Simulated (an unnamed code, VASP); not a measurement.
One calculation of VGe3, two programs

File POSCAR:

```
VGe3
1.0
    5.0717012335      0.0000000000      0.0000000000
    0.0000000000      5.0717012335      0.0000000000
    0.0000000000      0.0000000000      5.0717012335
V Ge
2 6
Direct
    0.0000000000      0.0000000000      0.0000000000
    0.5000000000      0.5000000000      0.5000000000
    0.2500000000      0.0000000000      0.5000000000
    0.5000000000      0.7500000000      0.0000000000
    0.7500000000      0.0000000000      0.5000000000
    0.5000000000      0.2500000000      0.0000000000
    0.0000000000      0.5000000000      0.7500000000
    0.0000000000      0.5000000000      0.2500000000
```

Contents of INCAR.step1:

```
PREC = Accurate
ENCUT = 550
ISMEAR = 0
SIGMA = 0.1
LREAL = F
LASPH = T
NELM = 200
ISPIN = 2
MAGMOM = 2.07 2.07 0 0 0 0 0 0
LMAXMIX = 4
NBANDS = 69
GGA = PE
ALGO = Normal
EDIFF = 1E-5
LWAVE = T
LCHARG = F
GGA_COMPAT = F
KPAR = 4
```

The input INCAR.step2:

```
PREC = Accurate
ENCUT = 550
EDIFF = 1E-6
ISMEAR = 0
SIGMA = 0.1
LREAL = F
LASPH = T
NELM = 200
ALGO = Normal
ISIF = 2
LWAVE = F
LCHARG = T
ISPIN = 2
MAGMOM = 2.07 2.07 0 0 0 0 0 0
LORBIT = 11
LMAXMIX = 4
METAGGA = R2SCAN
LMIXTAU = T
LVHAR = T
NBANDS = 69
ISTART = 1
GGA_COMPAT = F
KPAR = 4
```

KPOINTS

```
Automatic mesh
0
Gamma
  8 8 8
```

Input for the unnamed code:

```yaml
crystal:
  lattice:
    - [5.0717012335, 0.0, 0.0]
    - [0.0, 5.0717012335, 0.0]
    - [0.0, 0.0, 5.0717012335]
  atoms:
    - { symbol: V, position: [0.0, 0.0, 0.0], spin: 2.07 }
    - { symbol: V, position: [0.5, 0.5, 0.5], spin: 2.07 }
    - { symbol: Ge, position: [0.25, 0.0, 0.5] }
    - { symbol: Ge, position: [0.5, 0.75, 0.0] }
    - { symbol: Ge, position: [0.75, 0.0, 0.5] }
    - { symbol: Ge, position: [0.5, 0.25, 0.0] }
    - { symbol: Ge, position: [0.0, 0.5, 0.75] }
    - { symbol: Ge, position: [0.0, 0.5, 0.25] }
basis:
  ecutwfc: 500
kpoints:
  mp_grid: { grid: [8, 8, 8] }
  band_path:
    path:
      - [[0.0, 0.0, 0.0], [0.0, 0.5, 0.0], [0.5, 0.5, 0.0], [0.0, 0.0, 0.0], [0.5, 0.5, 0.5], [0.0, 0.5, 0.0]]
      - [[0.5, 0.5, 0.5], [0.5, 0.5, 0.0]]
    npoints: 14
hamiltonian:
  xc: r2scan
scf:
  occupations: { method: gaussian, width: 0.1 }
  n_extra_bands: 20
output:
  forces: true
  stress: true
  eigenvalues: true
  populations: true
  dos: { projected: true, de: 0.02, nscf_kmesh: { grid: [12, 12, 12] } }
  bader: true
  write_density: true
  write_potential: true
  elf: true
  volumetric_format: npy
magnetization:
  spin_polarized: true
checkpoint:
  read: start.run
  write: ck
  compress: false
  write_wavefunctions: false
  write_every: 100000
```

Alike in both runs: task single point; functional r2SCAN; k mesh 8 × 8 × 8; occupations gaussian, width 0.1 eV; collinear spin.

|  | VASP | unnamed code |
| --- | --- | --- |
| version | VASP 6.6.1 | unnamed code |
| potentials or method | VASP PAW PBE potentials, release 64 (V_sv, Ge_d) | scalar-relativistic, plane waves, PAW |
| plane-wave cutoff (eV) | 550 | 500 |
| valence electrons in the cell | 110 | 110 |

```tsv
	VASP	unnamed code	unnamed code less VASP
gap on the k mesh at the Fermi level (eV)	none	none	-
pressure (GPa)	0.0	0.0	+0.05
net moment per atom (μB)	0.49	0.50	0.000
size of the moment on the site where the two differ most (μB)	1.87	1.88	+0.011
```

VASP's potentials were made for PBE, not for r2SCAN. Site moments also hang on the region over which each program counts them. A gap of «none» marks a metal or a gap that the smearing closes. The unnamed code's warnings: stability check not made.

Cost of the runs:

|  | unnamed code | VASP |
| --- | --- | --- |
| wall time | 74 s | not given |
| run on | 2 threads | 4 cores (one MPI rank each) |
| processor | AMD EPYC 9R45 (Zen 5) | virtual AMD Turin |
| launch command | `dft run input.yaml --threads 2 --pin off --max-ram 5120MiB --backend cpu --events-out ev --progress --plain --runs-dir out` | `mpirun -np 4 vasp_std > vasp.out` |

Each run was timed once on a host shared with other jobs, which can slow it. A time includes anything else that the run computed. The unnamed code was a development build. These times show the scale of the cost.
